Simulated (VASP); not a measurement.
Here is a VASP 6.6.1 calculation.

The input INCAR:

```
PREC = Accurate ; ENCUT = 520
EDIFF = 1E-6 ; ISMEAR = 0
SIGMA = 0.1 ; LREAL = False
LASPH = True ; NELM = 100
ALGO = Normal ; ISIF = 2
LWAVE = False ; LCHARG = True
GGA = PE ; LELF = True
LVHAR = True ; NBANDS = 33
```

Contents of KPOINTS:

```
Automatic mesh
0
Gamma
  6 6 2
```

POSCAR

```
Cd2TeO3
1.0
    3.8400197472      0.0000000027      0.0000000000
   -1.9200098760      3.3255546508      0.0000000000
    0.0000000000      0.0000000000      7.7465691972
Cd Te O
2 1 3
Direct
    0.0000000000      0.0000000000      0.3210015172
    0.0000000000      0.0000000000      0.6789984828
    0.3333333333      0.6666666667      0.0000000000
    0.3333333333      0.6666666667      0.5000000000
    0.6666666667      0.3333333333      0.0000000000
    0.6666666667      0.3333333333      0.5000000000
```

Potentials or basis: VASP PAW PBE potentials, release 64 (Cd, Te, O).

Run with:

```console
$ cat potpaw_PBE.64/Cd/POTCAR potpaw_PBE.64/Te/POTCAR potpaw_PBE.64/O/POTCAR > POTCAR
$ mpirun -np 1 vasp_std > vasp.out
```

(1) Estimate the band gap on the k mesh.

(2) What does it give for the pressure?

## Answers

(1) zero (bands 24 and 25 overlap by 0.43 eV).

(2) 0.1 GPa.

Caveat: the k points lie up to 0.41 Å⁻¹ apart; semilocal functionals underestimate gaps, and a narrow one can read as zero; spin-orbit coupling is left out, which moves the levels of the heavy elements.

The PBE single point behind this (6 atoms in its input) needed 2.1 min of wall time on one MPI rank of Intel Xeon 8259CL. The host was shared with other jobs.
